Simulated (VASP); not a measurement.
# CdO5 (P-6m2) in VASP: single point with PBE

Aim: the single point of CdO5 with PBE.

Program: VASP 6.6.1. These are calculated values, not measurements. Logs are shortened: lines on timing, memory, paths and dates and some standing lists are left out, and cuts for length are marked.

## (1) The cell of the first run

It takes space group P-6m2 (No. 187, hexagonal). Conventional cell: a = 2.773 Å, b = 2.773 Å, c = 13.877 Å, α = 90.00°, β = 90.00°, γ = 120.00°. Cd (site symmetry -6m2) has 6 Cd at 2.77 Å and 6 O at 2.85 Å within 3.7 Å. Within 3.7 Å of O (site symmetry 3m) lie 9 O at 2.77 to 2.78 Å and 3 Cd at 2.85 Å. O (site symmetry 3m) has 12 O at 2.77 to 2.81 Å within 3.7 Å. O (site symmetry -6m2) has 12 O at 2.77 to 2.81 Å within 3.7 Å.

The cell was generated, and may not be a known phase.

## (2) Single point, PBE, collinear spin, ferromagnetic start

Contents of INCAR:

```
PREC = Accurate
ENCUT = 520
EDIFF = 1E-7
ISMEAR = 0
SIGMA = 0.1
LREAL = False
LASPH = True
NELM = 150
ALGO = Normal
ISIF = 2
LWAVE = False
LCHARG = True
ISPIN = 2
MAGMOM = 0 1 1 1 1 1
LORBIT = 11
GGA = PE
LELF = True
LVHAR = True
NBANDS = 34
```

Contents of KPOINTS:

```
regular mesh
0
Gamma
  6 6 2
```

Contents of POSCAR:

```
CdO5
1.0
    2.7731475200      0.0000000000      0.0000000000
   -1.3865737600      2.4016162000      0.0000000000
    0.0000000000      0.0000000000     13.8765141800
Cd O
1 5
Direct
    0.0000000000      0.0000000000      0.0000000000
    0.6666666700      0.3333333300      0.1697627500
    0.0000000000      0.0000000000      0.3333671700
    0.6666666700      0.3333333300      0.5000000000
    0.0000000000      0.0000000000      0.6666328300
    0.6666666700      0.3333333300      0.8302372500
```

Potentials or basis: VASP PAW PBE potentials, release 64 (Cd, O).

On the command line:

```console
> cat potpaw_PBE.64/Cd/POTCAR potpaw_PBE.64/O/POTCAR > POTCAR
> mpirun -np 1 vasp_std > vasp.out
```

OUTCAR:

```text
PREC = Accurate
   ENCUT = 520
   EDIFF = 1E-7
   ISMEAR = 0
   LREAL = False
   LASPH = True
   NELM = 150
   ISIF = 2
   ISPIN = 2
   LORBIT = 11
   GGA = PE

 ion  position               nearest neighbor table
   1  0.000  0.000  0.000-   2 2.85   6 2.85   2 2.85   6 2.85   2 2.85   6 2.85
   2  0.667  0.333  0.170-   1 2.85   1 2.85   1 2.85
   3  0.000  0.000  0.333-
   4  0.667  0.333  0.500-
   5  0.000  0.000  0.667-
   6  0.667  0.333  0.830-   1 2.85   1 2.85   1 2.85

  LATTYP: Found a hexagonal cell.
 ALAT       =     2.7731475200
 C/A-ratio  =     5.0038860464

  Lattice vectors:

 A1 = (   2.7731475200,   0.0000000000,   0.0000000000)
 A2 = (  -1.3865737600,   2.4016162000,   0.0000000000)
 A3 = (   0.0000000000,   0.0000000000,  13.8765141800)

Analysis of symmetry for initial positions (statically):
=====================================================================
 Subroutine PRICEL returns:
 Original cell was already a primitive cell.

 Routine SETGRP: Setting up the symmetry group for a
 hexagonal supercell.

 Subroutine GETGRP returns: Found 12 space group operations
 (whereof 12 operations were pure point group operations)
 out of a pool of 24 trial point group operations.

The static configuration has the point symmetry D_3h.

Analysis of symmetry for dynamics (positions and initial velocities):
=====================================================================
 Subroutine PRICEL returns:
 Original cell was already a primitive cell.

 Routine SETGRP: Setting up the symmetry group for a
 hexagonal supercell.

 Subroutine GETGRP returns: Found 12 space group operations
 (whereof 12 operations were pure point group operations)
 out of a pool of 24 trial point group operations.

The dynamic configuration has the point symmetry D_3h.

Analysis of structural, dynamic, and magnetic symmetry:
=====================================================================
 Subroutine PRICEL returns:
 Original cell was already a primitive cell.

 Routine SETGRP: Setting up the symmetry group for a
 hexagonal supercell.

 Subroutine GETGRP returns: Found 12 space group operations
 (whereof 12 operations were pure point group operations)
 out of a pool of 24 trial point group operations.

The overall configuration has the point symmetry D_3h.

 Subroutine INISYM returns: Found 12 space group operations
 (whereof 12 operations are pure point group operations),
 and found     1 'primitive' translations

----------------------------------------------------------------------------------------

                                     Primitive cell

  volume of cell :      92.4181

  direct lattice vectors                    reciprocal lattice vectors
     2.773147520  0.000000000  0.000000000     0.360601083  0.208193133  0.000000000
    -1.386573760  2.401616200  0.000000000     0.000000000  0.416386265  0.000000000
     0.000000000  0.000000000 13.876514180     0.000000000  0.000000000  0.072064208

  length of vectors
     2.773147520  2.773147519 13.876514180     0.416386265  0.416386265  0.072064208

  position of ions in fractional coordinates (direct lattice)
     0.000000000  0.000000000  0.000000000
     0.666666670  0.333333330  0.169762750
     0.000000000  0.000000000  0.333367170
     0.666666670  0.333333330  0.500000000
     0.000000000  0.000000000  0.666632830
     0.666666670  0.333333330  0.830237250

  ion indices of the primitive-cell ions
   primitive index   ion index
                 1           1
                 2           2
                 3           3
                 4           4
                 5           5
                 6           6

----------------------------------------------------------------------------------------

 KPOINTS: regular mesh

Automatic generation of k-mesh.
 Grid dimensions read from file:
 generate k-points for:    6    6    2

 Generating k-lattice:

  Cartesian coordinates                     Fractional coordinates (reciprocal lattice)
     0.060100181  0.034698855  0.000000000     0.166666667 -0.000000000  0.000000000
[... 27 lines left out ...]
  0.166667  0.166667  0.500000      6.000000
  0.333333  0.166667  0.500000     12.000000
  0.333333  0.333333  0.500000      2.000000
   k-points           NKPTS =     14   k-points in BZ     NKDIM =     14   number of bands    NBANDS=     34
   number of dos      NEDOS =    301   number of ions     NIONS =      6
   total plane-waves  NPLWV =  62208
   dimension x,y,z NGX =    24 NGY =   24 NGZ =  108
   dimension x,y,z NGXF=    48 NGYF=   48 NGZF=  216
   ions per type =               1   5
   NGX,Y,Z   is equivalent  to a cutoff of  14.39, 14.39, 12.94 a.u.
   NGXF,Y,Z  is equivalent  to a cutoff of  28.78, 28.78, 25.88 a.u.
 SYSTEM =  unknown system
   PREC   = accura    normal or accurate (medium, high low for compatibility)
   ISTART =      0    job   : 0-new  1-cont  2-samecut
   ICHARG =      2    charge: 1-file 2-atom 10-const
   ISPIN  =      2    spin polarized calculation?
   LNONCOLLINEAR =      F non collinear calculations
   LSORBIT =      F    spin-orbit coupling
   LASPH  =      T    aspherical Exc in radial PAW
   ENCUT  =  520.0 eV  38.22 Ry    6.18 a.u.   5.16  5.16 25.80*2*pi/ulx,y,z
   NELM   =    150;   NELMIN=  2; NELMDL= -5     # of ELM steps
   EDIFF  = 0.1E-06   stopping-criterion for ELM
   LREAL  =      F    real-space projection
   EDIFFG = 0.1E-05   stopping-criterion for IOM
   NSW    =      0    number of steps for IOM
   IBRION =     -1    ionic relax: 0-MD 1-quasi-New 2-CG
   NFREE  =      0    steps in history (QN), initial steepest desc. (CG)
   ISIF   =      2    stress and relaxation
   ISYM   =      2    0-nonsym 1-usesym 2-fastsym
   POTIM  = 0.5000    time-step for ionic-motion
   TEBEG  =    0.0;   TEEND  =   0.0 temperature during run
   PSTRESS=    0.0 pullay stress
   NELECT =      42.0000    total number of electrons
   NUPDOWN=      -1.0000    fix difference up-down
   EMIN   =  10.00;   EMAX   =-10.00  energy-range for DOS
   EFERMI =   0.00;   METHOD = LEGACY
   ISMEAR =     0;   SIGMA  =   0.10  broadening in eV -4-tet -1-fermi 0-gaus
   EFERMI_NEDOS =   21; number of points for ismear=-14 and -15
   IALGO  =     38    algorithm
   IMIX   =      4    mixing-type and parameters
     AMIX     =   0.40;   BMIX     =  1.00
     AMIX_MAG =   1.60;   BMIX_MAG =  1.00
  volume/ion in A,a.u.               =      15.40       103.94
  Fermi-wavevector in a.u.,A,eV,Ry     =   1.258652  2.378507 21.554409  1.584204
  Thomas-Fermi vector in A             =   2.392251
   LORBIT       =     11    0 simple, 1 ext, 2 COOP (PROOUT), +10 PAW based schemes
   GGA     = PE    functional components
   LHFCALC =     F    Hartree Fock is set to
   AEXX    =    0.0000 exact exchange contribution
   IVDW    =     0    specifies the selected vdW correction
   LEPSILON=     F    determine dielectric tensor
   LRPA    =     F    only Hartree local field effects (RPA)
 spin polarized calculation
 Gauss-broadening in eV      SIGMA  =   0.10
  energy-cutoff  :      520.00
  volume of cell :       92.42
 maximum number of plane-waves:      2516
 NGX is ok and might be reduce to    24

 number of electron      42.0000010 magnetization       9.0554940

 Free energy of the ion-electron system (eV)
  ---------------------------------------------------
  ext. energy  EPLUGINS =         0.00000000
  ---------------------------------------------------
  free energy    TOTEN  =       -14.53903353 eV

  energy without entropy =      -14.52862567  energy(sigma->0) =      -14.53382960

 E-fermi :  -1.3982     XC(G=0):  -9.3401

 val. band max:       -1.4033605665   @ k =   0.1667   0.1667   0.0000
 cond. band min:      -1.3265049427   @ k =   0.3333  -0.0000   0.5000
 fundamental gap:      0.0768556237
 Fermi energy:        -1.3982048508

 spin component 1

 k-point     1 :       0.0000    0.0000    0.0000
  band No.  band energies     occupation
      1     -20.2025      1.00000
      2     -20.0009      1.00000
      3     -19.6187      1.00000
      4     -19.3499      1.00000
      5     -19.2972      1.00000
      6     -11.3589      1.00000
[... 493 lines left out ...]
     32      13.7846      0.00000
     33      13.9953      0.00000
 Fermi energy:        -1.3982048508

 spin component 2

 k-point     1 :       0.0000    0.0000    0.0000
  band No.  band energies     occupation
      1     -17.2060      1.00000
      2     -17.1209      1.00000
      3     -16.7689      1.00000
      4     -16.3757      1.00000
      5     -16.0095      1.00000
      6     -11.3774      1.00000
[... 493 lines left out ...]
     32      15.0238      0.00000
     33      15.0447      0.00000
 [bands above 33 left out]

------------------------ aborting loop because EDIFF is reached ----------------------------------------

  FORCE on cell =-STRESS in cart. coord.  units (eV):
  Direction    XX          YY          ZZ          XY          YZ          ZX
  --------------------------------------------------------------------------------------
  -------------------------------------------------------------------------------------
  Total       -0.9169663     -0.9169663     -6.7205649      0.0000000      0.0000000      0.0000000
  in kB      -15.8967006    -15.8967006   -116.5089808      0.0000000      0.0000000      0.0000000
  external PRESSURE =     -49.4341273 kB  Pullay stress =       0.0000000 kB

 VOLUME and BASIS-vectors are now :
 -----------------------------------------------------------------------------
  energy-cutoff  :      520.00
  volume of cell :       92.42
      direct lattice vectors                 reciprocal lattice vectors
     2.773147520  0.000000000  0.000000000     0.360601083  0.208193133  0.000000000
    -1.386573760  2.401616200  0.000000000     0.000000000  0.416386265  0.000000000
     0.000000000  0.000000000 13.876514180     0.000000000  0.000000000  0.072064208

 POSITION                                       TOTAL-FORCE (eV/Angst)
 -----------------------------------------------------------------------------------
      0.00000      0.00000      0.00000         0.000000     -0.000000      0.000000
      1.38657      0.80054      2.35572        -0.000000     -0.000000     -0.717801
      0.00000      0.00000      4.62597         0.000000     -0.000000      0.078663
      1.38657      0.80054      6.93826        -0.000000     -0.000000      0.000000
      0.00000      0.00000      9.25054         0.000000     -0.000000     -0.078663
      1.38657      0.80054     11.52080         0.000000      0.000000      0.717801
 -----------------------------------------------------------------------------------
    total drift:                               -0.000051      0.000030      0.000000

  FREE ENERGIE OF THE ION-ELECTRON SYSTEM (eV)
  ---------------------------------------------------
  free  energy   TOTEN  =       -14.5390335328 eV

  energy  without entropy=      -14.5286256718  energy(sigma->0) =      -14.53382960

 total charge

# of ion       s       p       d       tot
------------------------------------------
    1        0.509   0.278   9.527  10.314
    2        1.625   2.982   0.000   4.607
    3        1.635   2.881   0.000   4.517
    4        1.633   2.894   0.000   4.527
    5        1.635   2.881   0.000   4.517
    6        1.625   2.982   0.000   4.607
--------------------------------------------------
tot          8.664  14.897   9.527  33.088

 magnetization (x)

# of ion       s       p       d       tot
------------------------------------------
    1        0.005  -0.038   0.007  -0.026
    2        0.014   1.288   0.000   1.302
    3        0.016   1.671   0.000   1.687
    4        0.017   1.645   0.000   1.662
    5        0.016   1.671   0.000   1.687
    6        0.014   1.288   0.000   1.302
--------------------------------------------------
tot          0.081   7.526   0.007   7.614
```

Run time: 3.1 min. Hardware: 1 thread of Intel Xeon Platinum 8488C (Sapphire Rapids), shared host; peak memory 0.3 GiB.

What came out:

```
Free energy                                           : -14.5390 eV
Pressure                                              : -4.9 GPa
Largest force                                         : 0.718 eV/Å
Net moment                                            : 9.06 μB per cell
Site moments                                          : Cd -0.03; O +1.30, +1.69, +1.66 (each value once) μB
Valence electrons inside the program's atomic spheres : Cd 10.31; O 4.61, 4.52, 4.53 (each value once)
```

Forces on the atoms (eV/Å):
```
Cd   0.000  0.000  0.000
O    0.000  0.000 -0.718
O    0.000  0.000  0.079
O    0.000  0.000  0.000
O    0.000  0.000 -0.079
O    0.000  0.000  0.718
```

Stress tensor (GPa, compression positive):
```
 -1.59   0.00   0.00
  0.00  -1.59   0.00
  0.00   0.00 -11.65
```

Caveat: the k points lie up to 0.44 Å⁻¹ apart.
